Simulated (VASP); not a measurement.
Write the native input for VASP 6.6.1 that does the following.

```yaml
Task: single point
Functional: PBE
Potentials_or_basis: VASP PAW PBE potentials, release 64 (Mg_sv, O)
Cutoff: 840 eV
k_mesh: 9 × 9 × 9
Occupations: methfessel-paxton, width 0.05 eV
Spin: no spin polarisation
Dipole_correction: no
Further_INCAR_settings: ALGO = Normal; EDIFF = 1e-06; NBANDS = 15
```

The structure of MgO lies in POSCAR:

```
MgO
1.0
    0.0000000000      2.1130000000      2.1130000000
    2.1130000000      0.0000000000      2.1130000000
    2.1130000000      2.1130000000      0.0000000000
Mg O
1 1
Direct
    0.0000000000      0.0000000000      0.0000000000
    0.5000000000      0.5000000000      0.5000000000
```

The input as run:

INCAR

```
ALGO     = Normal         # electronic algorithm
EDIFF    = 1E-6           # SCF threshold, eV
ENCUT    = 840            # plane-wave cutoff, eV
GGA      = PE             # functional
GGA_COMPAT= F            
ISIF     = 2              # what is computed and relaxed
ISMEAR   = 1              # smearing method
LASPH    = T              # aspherical terms in the spheres
LCHARG   = F              # write CHGCAR
LREAL    = F              # projectors in reciprocal space
LWAVE    = F              # write WAVECAR
NBANDS   = 15             # bands
NELM     = 120            # most SCF steps
PREC     = Accurate       # precision mode
SIGMA    = 0.05           # smearing width, eV
```

KPOINTS

```
k-points
0
Gamma
  9 9 9
```

Potentials or basis: VASP PAW PBE potentials, release 64 (Mg_sv, O).

Launch:

```bash
$ cat potpaw_PBE.64/Mg_sv/POTCAR potpaw_PBE.64/O/POTCAR > POTCAR
$ mpirun -np 1 vasp_std > vasp.out
```

Results of the run:

```json
{
  "Pressure": "3.1 GPa",
  "Band gap on the k mesh": "4.64 eV"
}
```

Caveat: the cell stands under pressure.

It took 17 s on 1 thread of Intel(R) Xeon(R) Platinum 8259CL CPU @ 2.50GHz (Skylake/Cascade Lake), on a shared host, peak memory 0.16 GiB.
